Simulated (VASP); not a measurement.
A run of VASP 6.6.1 is set up as follows.

File INCAR:

```
PREC = Accurate ; ENCUT = 520
EDIFF = 1E-6 ; ISMEAR = 0
SIGMA = 0.1 ; LREAL = False
LASPH = True ; NELM = 150
ALGO = Normal ; ISIF = 2
LWAVE = False ; LCHARG = False
ISPIN = 2 ; MAGMOM = 1 0 0 0 0 0
LORBIT = 11 ; LMAXMIX = 4
GGA = PE ; NBANDS = 42
```

File KPOINTS:

```
regular mesh
0
Gamma
  6 6 4
```

Contents of POSCAR:

```
TiGe2Se3
1.0
    4.9126662071      0.0000000000      0.0000000000
   -2.4563331035      4.2544937356      0.0000000000
    0.0000000000      0.0000000000      5.6365577109
Ti Ge Se
1 2 3
Direct
    0.0000000000      0.0000000000      0.5000000000
    0.3333333333      0.6666666667      0.1571097432
    0.6666666667      0.3333333333      0.8428902568
    0.3333333333      0.6666666667      0.6168414053
    0.6666666667      0.3333333333      0.3831585947
    0.0000000000      0.0000000000      0.0000000000
```

Potentials or basis: VASP PAW PBE potentials, release 64 (Ti_sv, Ge_d, Se).

Run with:

```bash
$ cat potpaw_PBE.64/Ti_sv/POTCAR potpaw_PBE.64/Ge_d/POTCAR potpaw_PBE.64/Se/POTCAR > POTCAR
$ mpirun -np 1 vasp_std > vasp.out
```

What does it give for the net moment?

0.00 μB per cell.

What does it give for the band gap on the k mesh?

Zero (filled and empty bands overlap).

What does it give for the largest force?

0.058 eV/Å.

What does it give for the pressure?

-0.3 GPa.

Stress tensor (GPa, compression positive):
```
-0.13  0.00  0.00
 0.00 -0.13  0.00
 0.00  0.00 -0.77
```

Time and hardware: the PBE single point behind this (6 atoms in its input) took 8 min of wall time on one MPI rank of AMD EPYC 7R13. The host was shared with other jobs, which can slow a run.
